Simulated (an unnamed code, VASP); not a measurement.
**One calculation of FePt2, two programs**

```
Fe Pt
1.0
     3.55713    0.00000    0.00000
    -1.77856    3.08056    0.00000
     0.00000    0.00000    7.94542
Fe Pt
2 4
Direct
  0.33333 0.66667 0.33333
  0.33333 0.66667 0.66667
  0.33333 0.66667 0.00000
  0.66667 0.33333 0.16667
  0.66667 0.33333 0.50000
  0.66667 0.33333 0.83333
```

Alike in both runs: task relaxation of cell and atoms; functional PBE; k mesh 6 × 6 × 2; occupations gaussian, width 0.1 eV; collinear spin.

|  | VASP | unnamed code |
| --- | --- | --- |
| version | VASP 6.6.1 | unnamed code |
| potentials or method | VASP PAW PBE potentials, release 64 (Fe, Pt) | scalar-relativistic, plane waves, PAW |
| plane-wave cutoff (eV) | 600 | 420 |
| valence electrons in the cell | 56 | 104 |

The unnamed code gave:

- gap on the k mesh at the Fermi level, each at its own relaxed structure (eV): none
- net moment per atom (μB): 1.36
- size of the moment on the site where the two differ most (μB): 3.24
- relaxed volume (Å³/atom): 17.71
- relaxed length of the cell vector where the two differ most in proportion (Å): 8.159

Q: What did VASP give for the same quantities?

A: gap on the k mesh at the Fermi level, each at its own relaxed structure (eV): none; net moment per atom (μB): 1.35; size of the moment on the site where the two differ most (μB): 3.22; relaxed volume (Å³/atom): 17.66; relaxed length of the cell vector where the two differ most in proportion (Å): 8.148.

Site moments also hang on the region over which each program counts them. A gap of «none» marks a metal or a gap that the smearing closes. VASP's potentials hold 56 valence electrons a cell and the unnamed code's 104, so a difference there can come from the potentials and not from the codes.

The k mesh is coarse, so the values compare programs but aren't converged. Neither program's run includes spin-orbit coupling. Noted on VASP's run: the volume moved by over 15 %.

How long it took:

|  | VASP | unnamed code |
| --- | --- | --- |
| wall time | not given | 25 s |
| run on | 1 core | 4 threads |
| processor | AMD EPYC 9R45 (Zen 5) | Intel Xeon 6975P-C (Granite Rapids) |
| launch command | `mpirun -np 1 vasp_std > vasp.out` | `dft run input.yaml --threads 4 --pin off --max-ram 8192MiB --backend cpu --events-out ev --progress --plain --runs-dir out` |

Each run was timed once on a shared host, so it is rough. The unnamed code's time covers its whole relaxation, of 7 steps. The unnamed code was a development build. These times show the scale of the cost.
